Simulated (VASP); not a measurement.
AgI:

```
I Ag
1.0
     0.00000    3.27909    3.27909
     3.27909    0.00000    3.27909
     3.27909    3.27909    0.00000
I Ag
1 1
Direct
  0.75000 0.75000 0.75000
  0.00000 0.00000 0.00000
```

This cell differs from its parent crystal: volume scaled by 1.04.

Base run:

* Program: VASP 6.6.1
* Functional: PBEsol
* Potentials or basis: VASP PAW PBE potentials, release 64 (I, Ag)
* Cutoff: 500 eV
* k mesh: 7 × 7 × 7
* Occupations: fermi-dirac, width 0.05 eV
* Spin: no spin polarisation

Its results: band gap on the k mesh 1.21 eV, direct; pressure -1.5 GPa.

Q: The run is repeated on the same cell with these changes: functional from PBEsol to LDA; potentials or basis from VASP PAW PBE potentials, release 64 (I, Ag) to VASP PAW LDA potentials, release 64 (I, Ag). What comes out?

A: Band gap on the k mesh 1.09 eV, direct; pressure -3.1 GPa.

Caveats: spin-orbit coupling is left out, which moves the levels of the heavy elements; the PAW data sets were made with another functional, which shifts forces and pressure a little (some runs).

Wall times with 2 atoms in the input: LDA single point, 20 s on one MPI rank of Intel Xeon Platinum 8375C (Ice Lake); PBEsol single point, 41 s on one MPI rank of AMD EPYC 7R13. The times give a sense of scale, and aren't a controlled comparison. The hosts were shared with other jobs, which can slow a run.
